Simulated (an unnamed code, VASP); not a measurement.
Two plane-wave programs on As

```
CELL_PARAMETERS angstrom
2.97948 -0.10062 0.32377
-0.10062 2.58301 0.26188
0.32377 0.26188 2.54855
ATOMIC_POSITIONS crystal
As 0.50000 0.50000 0.50000
```

Alike in both runs: task single point; functional PBE-based screened hybrid with a share of 0.4 of exact exchange and HFSCREEN = 0.2; k mesh 5 × 5 × 6; occupations fermi-dirac, width 0.05 eV; no spin polarisation.

|  | VASP | unnamed code |
| --- | --- | --- |
| version | VASP 6.6.1 | unnamed code |
| potentials or method | VASP PAW PBE potentials, release 64 (As) | unnamed-code PAW |
| plane-wave cutoff (eV) | 520 | 420 |
| valence electrons in the cell | 5 | 15 |

The unnamed code gave:

```
gap on the k mesh at the Fermi level (eV)                     : none
pressure (GPa)                                                : 1.5
traceless stress, the component that is largest in VASP (GPa) : -10.09
```

What did VASP give for the same quantities?

gap on the k mesh at the Fermi level (eV): none; pressure (GPa): 0.5; traceless stress, the component that is largest in VASP (GPa): -10.25.

VASP's potentials were made for PBE, not for PBE-based screened hybrid. A gap of «none» marks a metal or a gap that the smearing closes. VASP's potentials hold 5 valence electrons a cell and the unnamed code's 15, so a difference there can come from the potentials and not from the codes.

The k mesh is coarse, so the values compare programs but aren't converged.

Run times:

|  | VASP | unnamed code |
| --- | --- | --- |
| wall time | not given | 63 s |
| run on | 1 core | 2 threads |
| processor | AMD EPYC 9R45 (Zen 5) | AMD EPYC 7R13 (Zen 3) |
| GPUs | none | 1 NVIDIA H100 GPU |
| launch command | `mpirun -np 1 vasp_std > vasp.out` | not recorded |

Each run was timed once on a shared host, so it is rough. A time includes anything else that the run computed. The unnamed code was a development build. These times show the scale of the cost.
